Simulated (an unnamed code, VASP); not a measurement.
**SnO2: VASP beside the unnamed code**

POSCAR

```
SnO2
1.0
    4.7592005654      0.0000000000      0.0000000000
    0.0000000000      4.7592005654      0.0000000000
    0.0960380989      0.0000000000      3.2012699648
Sn O
2 4
Direct
    0.5000000000      0.5000000000      0.5000000000
    0.0000000000      0.0000000000      0.0000000000
    0.1944935394      0.8062484996      0.4962709165
    0.8055064606      0.1937515004      0.5037290835
    0.3055064606      0.3062484996      0.0037290835
    0.6944935394      0.6937515004     -0.0037290835
```

Contents of INCAR.step1:

```
SYSTEM = SnO2
  PREC = Accurate
  ENCUT = 520
  ISMEAR = 0
  SIGMA = 0.02
  LREAL = .FALSE.
  LASPH = .TRUE.
  NELM = 80
  NBANDS = 35
  GGA = PE
  ALGO = Normal
  EDIFF = 1E-4
  LWAVE = .TRUE.
  LCHARG = .FALSE.
```

INCAR.step2

```
SYSTEM = SnO2
  PREC = Accurate
  ENCUT = 520
  EDIFF = 1E-7
  ISMEAR = 0
  SIGMA = 0.02
  LREAL = .FALSE.
  LASPH = .TRUE.
  NELM = 80
  ALGO = Normal
  ISIF = 2
  LWAVE = .FALSE.
  LCHARG = .FALSE.
  METAGGA = R2SCAN
  LMIXTAU = .TRUE.
  NBANDS = 35
  ISTART = 1
```

The input KPOINTS:

```
regular mesh
0
G
  6 6 8
  0 0 0
```

Input for the unnamed code:

```yaml
crystal:
  lattice:
    - [4.7592005654, 0.0, 0.0]
    - [0.0, 4.7592005654, 0.0]
    - [0.0960380989, 0.0, 3.2012699648]
  atoms:
    - { symbol: Sn, position: [0.5, 0.5, 0.5] }
    - { symbol: Sn, position: [0.0, 0.0, 0.0] }
    - { symbol: O, position: [0.1944935394, 0.8062484996, 0.4962709165] }
    - { symbol: O, position: [0.8055064606, 0.1937515004, 0.5037290835] }
    - { symbol: O, position: [0.3055064606, 0.3062484996, 0.0037290835] }
    - { symbol: O, position: [0.6944935394, 0.6937515004, -0.0037290835] }
basis:
  ecutwfc: 500
kpoints:
  mp_grid: { grid: [6, 6, 8] }
  band_path: { path: [VBM, CBM], npoints: 2 }
hamiltonian:
  xc: r2scan
scf:
  occupations: { method: gaussian, width: 0.02 }
output:
  forces: true
  stress: true
  eigenvalues: true
checkpoint:
  read: start.run
  write: ck
  compress: false
  write_wavefunctions: false
  write_every: 100000
```

Alike in both runs: task single point; functional r2SCAN; k mesh 6 × 6 × 8; occupations gaussian, width 0.02 eV; no spin polarisation.

```csv
,VASP,unnamed code
version,VASP 6.6.1,unnamed code
potentials or method,"VASP PAW PBE potentials, release 64 (Sn_d, O)","scalar-relativistic, plane waves, PAW"
plane-wave cutoff (eV),520,500
valence electrons in the cell,52,52
```

|  | VASP | unnamed code | unnamed code less VASP |
| --- | --- | --- | --- |
| gap on the k mesh at the Fermi level (eV) | 1.78 | 1.76 | -0.026 |
| least direct gap on the mesh (eV) | 1.78 | 1.76 | -0.026 |
| pressure (GPa) | 1.1 | 0.0 | -1.10 |
| traceless stress, the component that is largest in VASP (GPa) | -3.04 | -2.99 | +0.059 |
| rms of the force components (eV/Å) | 0.014 | 0.001 | -0.0134 |

VASP's potentials were made for PBE, not for r2SCAN. Atom by atom the forces differ by 0.014 eV/Å (rms over components). The functional is the same, so the differences come from potentials, cutoffs and numerics.

Run times:

- unnamed code: 85 s of wall time on 1 thread of an AMD EPYC (Zen 3), started by `dft run input.yaml --threads 1 --pin off --max-ram 2560MiB --backend cpu --events-out ev --progress --plain --runs-dir out`.

Each run was timed once on a shared host, so it is rough. A time includes anything else that the run computed. The unnamed code was a development build.
